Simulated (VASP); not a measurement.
# Si2W (MoSi2 type) (I4/mmm) in VASP: notebook

The runs below take Si2W (MoSi2 type) through single point, relaxation of cell and atoms, with PBE.

Program: VASP 6.6.1. These are calculated values, not measurements. Logs are shortened: lines on timing, memory, paths and dates and some standing lists are left out, and cuts for length are marked.

### Step 1. The cell of the first run

Symmetry: I4/mmm, No. 139, tetragonal system. Conventional cell: a = 2.975 Å, b = 2.975 Å, c = 7.389 Å, α = 90.00°, β = 90.00°, γ = 90.00°. W (site symmetry 4/mmm) has 10 Si at 2.45 Å and 4 W at 2.98 Å within 3.2 Å. Within 3.2 Å of Si (site symmetry 4mm) lie 9 Si at 2.42 to 2.98 Å and 5 W at 2.45 Å.

### Step 2. Single point, PBE

Input file INCAR:

```
SYSTEM = Si2W
PREC     = Accurate       ! precision mode
ENCUT    = 520            ! plane-wave cutoff, eV
EDIFF    = 1E-6           ! SCF threshold, eV
ISMEAR   = -1             ! smearing method
SIGMA    = 0.05           ! smearing width, eV
LREAL    = .FALSE.        ! projectors in reciprocal space
LASPH    = .TRUE.         ! aspherical terms in the spheres
NELM     = 80             ! most SCF steps
ALGO     = Normal         ! electronic algorithm
ISIF     = 2              ! what is computed and relaxed
LWAVE    = .FALSE.        ! write WAVECAR
LCHARG   = .FALSE.        ! write CHGCAR
GGA      = PE             ! functional
NBANDS   = 18             ! bands
```

Input file KPOINTS:

```
Automatic mesh
0
G
  15 15 15
  0 0 0
```

Input file POSCAR:

```
Si2W
1.0
   -1.4875723241      1.4875723241      3.6947238745
    1.4875723241     -1.4875723241      3.6947238745
    1.4875723241      1.4875723241     -3.6947238745
W Si
1 2
Direct
    0.0000000000      0.0000000000      0.0000000000
    0.3313515305      0.3313515305      0.0000000000
   -0.3313515305     -0.3313515305      0.0000000000
```

Potentials or basis: VASP PAW PBE potentials, release 64 (W_sv, Si).

Started as:

```sh
$ cat potpaw_PBE.64/W_sv/POTCAR potpaw_PBE.64/Si/POTCAR > POTCAR
$ mpirun -np 1 vasp_std > vasp.out
```

OUTCAR:

```text
SYSTEM = Si2W
   PREC = Accurate
   ENCUT = 520
   EDIFF = 1E-6
   ISMEAR = -1
   LREAL = .FALSE.
   LASPH = .TRUE.
   NELM = 80
   ISIF = 2
   GGA = PE

 ion  position               nearest neighbor table
   1  0.000  0.000  0.000-   3 2.45   3 2.45   3 2.45   2 2.45   3 2.45   2 2.45   2 2.45   2 2.45
                             2 2.45   3 2.45
   2  0.331  0.331  0.000-   3 2.42   3 2.42   3 2.42   3 2.42   1 2.45   1 2.45   1 2.45   1 2.45
                             1 2.45   3 2.49
   3  0.669  0.669  0.000-   2 2.42   2 2.42   2 2.42   2 2.42   1 2.45   1 2.45   1 2.45   1 2.45
                             1 2.45   2 2.49

  LATTYP: Found a body centered tetragonal cell.
 ALAT       =     2.9751446482
 C/A-ratio  =     2.4837272210

  Lattice vectors:

 A1 = (  -1.4875723241,   1.4875723241,   3.6947238745)
 A2 = (   1.4875723241,  -1.4875723241,   3.6947238745)
 A3 = (   1.4875723241,   1.4875723241,  -3.6947238745)

Analysis of symmetry for initial positions (statically):
=====================================================================
 Subroutine PRICEL returns:
 Original cell was already a primitive cell.

 Routine SETGRP: Setting up the symmetry group for a
 body centered tetragonal supercell.

 Subroutine GETGRP returns: Found 16 space group operations
 (whereof 16 operations were pure point group operations)
 out of a pool of 16 trial point group operations.

The static configuration has the point symmetry D_4h.

Analysis of symmetry for dynamics (positions and initial velocities):
=====================================================================
 Subroutine PRICEL returns:
 Original cell was already a primitive cell.

 Routine SETGRP: Setting up the symmetry group for a
 body centered tetragonal supercell.

 Subroutine GETGRP returns: Found 16 space group operations
 (whereof 16 operations were pure point group operations)
 out of a pool of 16 trial point group operations.

The dynamic configuration has the point symmetry D_4h.

 Subroutine INISYM returns: Found 16 space group operations
 (whereof 16 operations are pure point group operations),
 and found     1 'primitive' translations

----------------------------------------------------------------------------------------

                                     Primitive cell

  volume of cell :      32.7038

  direct lattice vectors                    reciprocal lattice vectors
    -1.487572324  1.487572324  3.694723875     0.000000000  0.336118111  0.135328110
     1.487572324 -1.487572324  3.694723875     0.336118111  0.000000000  0.135328110
     1.487572324  1.487572324 -3.694723875     0.336118111  0.336118111  0.000000000

  length of vectors
     4.251673476  4.251673476  4.251673476     0.362338353  0.362338353  0.475342792

  position of ions in fractional coordinates (direct lattice)
     0.000000000  0.000000000  0.000000000
     0.331351531  0.331351531  0.000000000
     0.668648469  0.668648469  0.000000000

  ion indices of the primitive-cell ions
   primitive index   ion index
                 1           1
                 2           2
                 3           3

----------------------------------------------------------------------------------------

 KPOINTS: Automatic mesh

Automatic generation of k-mesh.
 Grid dimensions read from file:
 generate k-points for:   15   15   15

 Generating k-lattice:

  Cartesian coordinates                     Fractional coordinates (reciprocal lattice)
     0.000000000  0.022407874  0.009021874     0.066666667  0.000000000  0.000000000
     0.022407874  0.000000000  0.009021874     0.000000000  0.066666667  0.000000000
     0.022407874  0.022407874  0.000000000     0.000000000  0.000000000  0.066666667

  Length of vectors
     0.024155890  0.024155890  0.031689519

  Shift w.r.t. Gamma in fractional coordinates (k-lattice)
     0.000000000  0.000000000  0.000000000

 Subroutine IBZKPT returns following result:
 ===========================================

 Found    288 irreducible k-points:

 Following reciprocal coordinates:
            Coordinates               Weight
  0.000000  0.000000  0.000000      1.000000
  0.066667  0.000000  0.000000      8.000000
  0.133333  0.000000  0.000000      8.000000
  0.200000 -0.000000  0.000000      8.000000
  0.266667  0.000000  0.000000      8.000000
  0.333333  0.000000  0.000000      8.000000
[... 16 lines left out ...]
  0.133333  0.133333  0.000000      8.000000
  0.200000  0.133333  0.000000     16.000000
 [... further k-points ...]
   k-points           NKPTS =    288   k-points in BZ     NKDIM =    288   number of bands    NBANDS=     18
   number of dos      NEDOS =    301   number of ions     NIONS =      3
   total plane-waves  NPLWV =  32768
   dimension x,y,z NGX =    32 NGY =   32 NGZ =   32
   dimension x,y,z NGXF=    64 NGYF=   64 NGZF=   64
   ions per type =               1   2
   NGX,Y,Z   is equivalent  to a cutoff of  12.51, 12.51, 12.51 a.u.
   NGXF,Y,Z  is equivalent  to a cutoff of  25.02, 25.02, 25.02 a.u.
 SYSTEM =  Si2W
   PREC   = accura    normal or accurate (medium, high low for compatibility)
   ISTART =      0    job   : 0-new  1-cont  2-samecut
   ICHARG =      2    charge: 1-file 2-atom 10-const
   ISPIN  =      1    spin polarized calculation?
   LNONCOLLINEAR =      F non collinear calculations
   LSORBIT =      F    spin-orbit coupling
   LASPH  =      T    aspherical Exc in radial PAW
   ENCUT  =  520.0 eV  38.22 Ry    6.18 a.u.   7.91  7.91  7.91*2*pi/ulx,y,z
   NELM   =     80;   NELMIN=  2; NELMDL= -5     # of ELM steps
   EDIFF  = 0.1E-05   stopping-criterion for ELM
   LREAL  =      F    real-space projection
   EDIFFG = 0.1E-04   stopping-criterion for IOM
   NSW    =      0    number of steps for IOM
   IBRION =     -1    ionic relax: 0-MD 1-quasi-New 2-CG
   NFREE  =      0    steps in history (QN), initial steepest desc. (CG)
   ISIF   =      2    stress and relaxation
   ISYM   =      2    0-nonsym 1-usesym 2-fastsym
   POTIM  = 0.5000    time-step for ionic-motion
   TEBEG  =    0.0;   TEEND  =   0.0 temperature during run
   PSTRESS=    0.0 pullay stress
   NELECT =      22.0000    total number of electrons
   NUPDOWN=      -1.0000    fix difference up-down
   EMIN   =  10.00;   EMAX   =-10.00  energy-range for DOS
   EFERMI =   0.00;   METHOD = LEGACY
   ISMEAR =    -1;   SIGMA  =   0.05  broadening in eV -4-tet -1-fermi 0-gaus
   EFERMI_NEDOS =   21; number of points for ismear=-14 and -15
   IALGO  =     38    algorithm
   IMIX   =      4    mixing-type and parameters
     AMIX     =   0.40;   BMIX     =  1.00
     AMIX_MAG =   1.60;   BMIX_MAG =  1.00
  volume/ion in A,a.u.               =      10.90        73.57
  Fermi-wavevector in a.u.,A,eV,Ry     =   1.434442  2.710702 27.995674  2.057624
  Thomas-Fermi vector in A             =   2.553850
   LORBIT       =      0    0 simple, 1 ext, 2 COOP (PROOUT), +10 PAW based schemes
   GGA     = PE    functional components
   LHFCALC =     F    Hartree Fock is set to
   AEXX    =    0.0000 exact exchange contribution
   IVDW    =     0    specifies the selected vdW correction
   LEPSILON=     F    determine dielectric tensor
   LRPA    =     F    only Hartree local field effects (RPA)
 non-spin polarized calculation
  energy-cutoff  :      520.00
  volume of cell :       32.70
 maximum number of plane-waves:       910
   NGX = 15   NGY = 15   NGZ = 15

 number of electron      22.0000001 magnetization

 Free energy of the ion-electron system (eV)
  ---------------------------------------------------
  ext. energy  EPLUGINS =         0.00000000
  ---------------------------------------------------
  free energy    TOTEN  =       -23.09962228 eV

  energy without entropy =      -23.09812847  energy(sigma->0) =      -23.09887538

 E-fermi :  15.3172     XC(G=0): -13.5779

 val. band max:       15.2948735635   @ k =  -0.4000  -0.4667   0.2667
 cond. band min:      15.4141724056   @ k =  -0.3333  -0.3333   0.2667
 fundamental gap:      0.1192988421
 Fermi energy:        15.3172431591

 k-point     1 :       0.0000    0.0000    0.0000
  band No.  band energies     occupation
      1     -58.1168      2.00000
      2     -22.6788      2.00000
      3     -22.4412      2.00000
      4     -22.4412      2.00000
      5      -0.7113      2.00000
      6       6.9635      2.00000
[... 10 lines left out ...]
     17      22.3027      0.00000
     18      22.3027      0.00000

 k-point     2 :       0.0667    0.0000    0.0000
  band No.  band energies     occupation
      1     -58.1158      2.00000
      2     -22.6770      2.00000
      3     -22.4647      2.00000
      4     -22.4391      2.00000
      5      -0.6065      2.00000
      6       7.0096      2.00000
[... 10 lines left out ...]
     17      22.3215      0.00000
     18      22.6230      0.00000

 k-point     3 :       0.1333    0.0000    0.0000
  band No.  band energies     occupation
      1     -58.1128      2.00000
      2     -22.6719      2.00000
      3     -22.5304      2.00000
      4     -22.4330      2.00000
      5      -0.2973      2.00000
      6       7.1252      2.00000
[... 10 lines left out ...]
     17      22.5549      0.00000
     18      23.3157      0.00000

 k-point     4 :       0.2000   -0.0000    0.0000
  band No.  band energies     occupation
      1     -58.1085      2.00000
      2     -22.6648      2.00000
      3     -22.6254      2.00000
      4     -22.4241      2.00000
      5       0.2011      2.00000
      6       7.2148      2.00000
[... 10 lines left out ...]
     17      23.4317      0.00000
     18      24.1589      0.00000

 k-point     5 :       0.2667    0.0000    0.0000
  band No.  band energies     occupation
      1     -58.1034      2.00000
      2     -22.7343      2.00000
      3     -22.6550      2.00000
      4     -22.4138      2.00000
      5       0.8655      2.00000
      6       7.0209      2.00000
[... 10 lines left out ...]
     17      24.4638      0.00000
     18      25.1585      0.00000

 k-point     6 :       0.3333    0.0000    0.0000
  band No.  band energies     occupation
      1     -58.0987      2.00000
      2     -22.8355      2.00000
      3     -22.6468      2.00000
      4     -22.4039      2.00000
      5       1.6638      2.00000
      6       6.4041      2.00000
[... 10 lines left out ...]
     17      24.0332      0.00000
     18      25.7625      0.00000

 k-point     7 :       0.4000   -0.0000    0.0000
  band No.  band energies     occupation
      1     -58.0949      2.00000
      2     -22.9135      2.00000
      3     -22.6402      2.00000
      4     -22.3961      2.00000
      5       2.5488      2.00000
      6       5.6001      2.00000
[... 10 lines left out ...]
     17      23.6046      0.00000
     18      24.3988      0.00000

 k-point     8 :       0.4667    0.0000    0.0000
  band No.  band energies     occupation
      1     -58.0928      2.00000
      2     -22.9558      2.00000
      3     -22.6365      2.00000
      4     -22.3919      2.00000
      5       3.3993      2.00000
      6       4.7943      2.00000
[... 10 lines left out ...]
     17      23.2961      0.00000
     18      23.4105      0.00000
[... 229 lines left out ...]
     17      24.0043      0.00000
     18      24.4049      0.00000

 k-point    20 :      -0.2000    0.0667   -0.0000
  band No.  band energies     occupation
      1     -58.1074      2.00000
      2     -22.6600      2.00000
      3     -22.6230      2.00000
      4     -22.4467      2.00000
      5       0.2122      2.00000
      6       7.5189      2.00000
[... 10 lines left out ...]
     17      22.9143      0.00000
     18      24.3177      0.00000

 k-point    21 :      -0.1333    0.0667    0.0000
  band No.  band energies     occupation
      1     -58.1118      2.00000
      2     -22.6680      2.00000
      3     -22.5280      2.00000
      4     -22.4559      2.00000
      5      -0.2562      2.00000
      6       7.3384      2.00000
[... 10 lines left out ...]
     17      22.3904      0.00000
     18      23.4807      0.00000

 k-point    22 :      -0.0667    0.0667    0.0000
  band No.  band energies     occupation
      1     -58.1148      2.00000
      2     -22.6740      2.00000
      3     -22.4642      2.00000
      4     -22.4605      2.00000
      5      -0.5334      2.00000
      6       7.1371      2.00000
[... 10 lines left out ...]
     17      22.3300      0.00000
     18      22.8236      0.00000

 k-point    23 :       0.1333    0.1333    0.0000
  band No.  band energies     occupation
      1     -58.1088      2.00000
      2     -22.6683      2.00000
      3     -22.5272      2.00000
      4     -22.5154      2.00000
      5       0.2186      2.00000
      6       6.9219      2.00000
[... 10 lines left out ...]
     17      23.0604      0.00000
     18      23.2405      0.00000

 k-point    24 :       0.2000    0.1333    0.0000
  band No.  band energies     occupation
      1     -58.1044      2.00000
      2     -22.6619      2.00000
      3     -22.6156      2.00000
      4     -22.5108      2.00000
      5       0.7482      2.00000
      6       6.8626      2.00000
[... 10 lines left out ...]
     17      22.6555      0.00000
     18      24.2185      0.00000

 [... further k-points ...]

------------------------ aborting loop because EDIFF is reached ----------------------------------------

  FORCE on cell =-STRESS in cart. coord.  units (eV):
  Direction    XX          YY          ZZ          XY          YZ          ZX
  --------------------------------------------------------------------------------------
  -------------------------------------------------------------------------------------
  Total       16.4284582     16.4284582     16.3933170      0.0000000      0.0000000      0.0000000
  in kB      804.8394061    804.8394061    803.1178190      0.0000000      0.0000000      0.0000000
  external PRESSURE =     804.2655437 kB  Pullay stress =       0.0000000 kB

 VOLUME and BASIS-vectors are now :
 -----------------------------------------------------------------------------
  energy-cutoff  :      520.00
  volume of cell :       32.70
      direct lattice vectors                 reciprocal lattice vectors
    -1.487572324  1.487572324  3.694723875     0.000000000  0.336118111  0.135328110
     1.487572324 -1.487572324  3.694723875     0.336118111  0.000000000  0.135328110
     1.487572324  1.487572324 -3.694723875     0.336118111  0.336118111  0.000000000

 POSITION                                       TOTAL-FORCE (eV/Angst)
 -----------------------------------------------------------------------------------
      0.00000      0.00000      0.00000         0.000000      0.000000     -0.000000
      0.00000      0.00000      2.44850        -0.000000     -0.000000     -0.012384
      0.00000      0.00000      4.94094        -0.000000     -0.000000      0.012384
 -----------------------------------------------------------------------------------
    total drift:                               -0.000000      0.000000     -0.000000

  FREE ENERGIE OF THE ION-ELECTRON SYSTEM (eV)
  ---------------------------------------------------
  free  energy   TOTEN  =       -23.0996222843 eV

  energy  without entropy=      -23.0981284734  energy(sigma->0) =      -23.09887538
```

Run time: 1.7 min. Hardware: 1 thread of AMD EPYC 9R45 (Zen 5), shared host; peak memory 0.27 GiB.

What came out:

* Free energy: -23.0996 eV
* Pressure: 80.4 GPa
* Largest force: 0.012 eV/Å
* Band gap on the k mesh: zero (bands 11 and 12 overlap by 1.82 eV)

Forces on the atoms (eV/Å):
```
W    0.000  0.000  0.000
Si   0.000  0.000 -0.012
Si   0.000  0.000  0.012
```

Stress tensor (GPa, compression positive):
```
80.48  0.00  0.00
 0.00 80.48  0.00
 0.00  0.00 80.31
```

Caveat: the cell stands under pressure; spin-orbit coupling is left out, which moves the levels of the heavy elements.

[end of part 1 of 3]

The gap in the log of VASP goes by the Fermi energy; the results here count the filled bands.